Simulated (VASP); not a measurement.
A run of VASP 6.6.1 is set up as follows.

File INCAR:

```
PREC = Accurate
ENCUT = 520
EDIFF = 1E-7
ISMEAR = 0
SIGMA = 0.1
LREAL = F
LASPH = T
NELM = 80
ALGO = Normal
ISIF = 2
LWAVE = F
LCHARG = F
GGA = PE
NBANDS = 10
```

KPOINTS

```
Automatic mesh
0
Gamma
  4 4 4
```

POSCAR

```
Cs
1.0
    4.4129918800      0.0000000000      0.0000000000
    0.0000000000      4.4129918800      0.0000000000
    0.0000000000      0.0000000000      7.3771814700
Cs
1
Direct
    0.5000000000      0.5000000000      0.0000000000
```

Potentials or basis: VASP PAW PBE potentials, release 64 (Cs_sv).

Launch:

```bash
$ cat potpaw_PBE.64/Cs_sv/POTCAR > POTCAR
$ mpirun -np 1 vasp_std > vasp.out
```

(1) What does it give for the band gap on the k mesh?

(2) What does it give for the pressure?

Results:

(1) zero (an odd number of electrons rules out a gap without spin polarisation).

(2) 0.5 GPa.

Caveat: spin-orbit coupling is left out, which moves the levels of the heavy elements.

The PBE single point behind this needed 25 s of wall time on one MPI rank of Intel Xeon 8259CL. The host was shared with other jobs, which can slow a run.
